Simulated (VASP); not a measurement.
NaF:

```xyz
2
Lattice="0.0972 2.6285 2.6285 2.6285 0.0972 2.6285 2.6285 2.6285 0.0972" Properties=species:S:1:pos:R:3 pbc="T T T"
Na    0.0184    0.0184    0.0184
F     1.3201    1.3201    1.3201
```

This cell differs from its parent crystal: strain along [111] +5.8%.

Base run:

```yaml
Program: VASP 6.6.1
Functional: PBE
Potentials_or_basis: VASP PAW PBE potentials, release 64 (Na_pv, F)
Cutoff: 600 eV
k_mesh: 8 × 8 × 8
Occupations: fermi-dirac, width 0.02 eV
Spin: no spin polarisation
```

Its results: band gap on the k mesh 5.38 eV; pressure -0.2 GPa.

Problem. The run is repeated on the same cell with these changes: functional from PBE to r2SCAN; cutoff from 600 eV to 660 eV; occupations from fermi-dirac, width 0.02 eV to gaussian, width 0.01 eV. What comes out?

Solution. Band gap on the k mesh 6.05 eV; pressure -2.4 GPa.

Caveats: the structure was generated, so it needn't be the stable form of NaF; the PAW data sets were made with another functional, which shifts forces and pressure a little (at least some runs).

A k mesh can miss the band edges.

Wall-clock times with 2 atoms in the input: PBE single point, 18 s; r2SCAN single point, 66 s. They ran on one MPI rank of Intel Xeon 6975P-C (Granite Rapids). Launch command: `mpirun -np 1 vasp_std > vasp.out`. This isn't a like-for-like benchmark. The hosts were shared with other jobs.
